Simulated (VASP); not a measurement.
The system is As.

```
CELL_PARAMETERS angstrom
1.87741 1.08392 3.70434
-1.87741 1.08392 3.70434
0.00000 -2.16785 3.70434
ATOMIC_POSITIONS crystal
As 0.22443 0.22443 0.22443
As 0.77557 0.77557 0.77557
```

- Program: VASP 6.6.1
- Task: relaxation of cell and atoms
- Functional: PBEsol
- Potentials or basis: VASP PAW PBE potentials, release 64 (As)
- Cutoff: 600 eV
- k mesh: 15 × 15 × 15
- Occupations: gaussian, width 0.1 eV
- Spin: no spin polarisation

At the start: pressure -1.0 GPa; volume 22.61 Å³/atom.

**Question.** Where does the relaxation end?

**Answer.** Over 14 steps the energy falls by 22.6 meV/atom and the volume is 20.90 Å³/atom (-7.6 %); space group R-3m (No. 166, to 0.1 Å) before and after.

The path:
```
step  energy change (eV)  largest force (eV/Å)  pressure (GPa)  volume (Å³)
   1              0.0000                0.2237           -1.01        45.23
   2             -0.0100                0.2103           -0.22        44.31
   3             -0.0172                0.2145            1.28        42.77
   4             -0.0228                0.1112            0.88        42.66
   5             -0.0320                0.1649           -0.17        42.33
   6             -0.0325                0.2312           -0.42        42.24
   7             -0.0387                0.2056           -0.22        41.93
   8             -0.0431                0.1523            0.05        41.50
   9             -0.0433                0.1370            0.13        41.39
  10             -0.0445                0.0799            0.14        41.51
  11             -0.0452                0.0050            0.17        41.69
  12             -0.0452                0.0120            0.18        41.71
  13             -0.0453                0.0059           -0.10        41.85
  14             -0.0453                0.0009            0.00        41.80
```

Final structure:
```yaml
crystal:
  lattice:
    - [1.89425, 1.09365, 3.36262]
    - [-1.89425, 1.09365, 3.36262]
    - [0.00000, -2.18729, 3.36262]
  atoms:
    - { symbol: As, position: [0.23053, 0.23053, 0.23053] }
    - { symbol: As, position: [0.76947, 0.76947, 0.76947] }
```

Caveat: the PAW data sets were made with another functional, which shifts forces and pressure a little.

Cost: the PBEsol cell relaxation behind this (2 atoms in its input) took 33 min on one MPI rank of Intel Xeon 8259CL. Command: `mpirun -np 1 vasp_std > vasp.out`. The host was shared, so the time is rough.
